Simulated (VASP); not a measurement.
# WSe2: single point with HSE06

Crystal: WSe2.

```
W Se
1.0
     0.00000    3.09248    3.09248
     3.09248    0.00000    3.09248
     3.09248    3.09248    0.00000
W Se
1 2
Direct
  0.00000 0.00000 0.00000
  0.25000 0.25000 0.25000
  0.75000 0.75000 0.75000
```

```
Program                            : VASP 6.6.1
Task                               : single point
Functional                         : HSE06
Potentials or basis                : VASP PAW PBE potentials, release 64 (W_sv, Se)
Cutoff                             : 450 eV
k mesh                             : 4 × 4 × 4
Occupations                        : fermi-dirac, width 0.02 eV
Spin                               : no spin polarisation
Dipole correction                  : no
Grid for exact exchange (PRECFOCK) : Normal
Second try                         : timeout
Further INCAR settings             : ALGO = Normal; EDIFF = 1e-06; NBANDS = 20
Share of exact exchange            : 0.25
Screening parameter                : 0.2079 1/Å
```

| Item | Value |
| --- | --- |
| Pressure | -3.8 GPa |
| Band gap on the k mesh | zero (bands 13 and 14 overlap by 1.08 eV) |

Levels at points of the mesh, in eV from the Fermi level:
| k point | band 10 | band 11 | band 12 | band 13 | band 14 | band 15 | band 16 | band 17 |
| --- | --- | --- | --- | --- | --- | --- | --- | --- |
| (0.00, 0.00, 0.00) | -0.91 | -0.91 | -0.58 | -0.58 | -0.58 | 4.89 | 4.89 | 4.89 |
| (0.50, 0.00, 0.00) | -3.42 | -3.42 | -3.40 | -0.35 | -0.35 | 2.19 | 4.98 | 4.98 |
| (0.50, 0.50, 0.00) | -2.60 | -2.60 | -1.19 | 0.12 | 1.43 | 2.29 | 4.51 | 4.51 |

It took 3.4 min on 8 MPI ranks on Intel(R) Xeon(R) Platinum 8259CL CPU @ 2.50GHz (Skylake/Cascade Lake), with other jobs on the host, peak memory 0.28 GiB a rank.

Caveat: the k points lie up to 0.44 Å⁻¹ apart, too coarse for converged energies and pressures of a metal; the structure was generated, so it needn't be the stable form of WSe2; the PAW data sets were made with another functional, which shifts forces and pressure a little; spin-orbit coupling is left out, which moves the levels of the heavy elements.
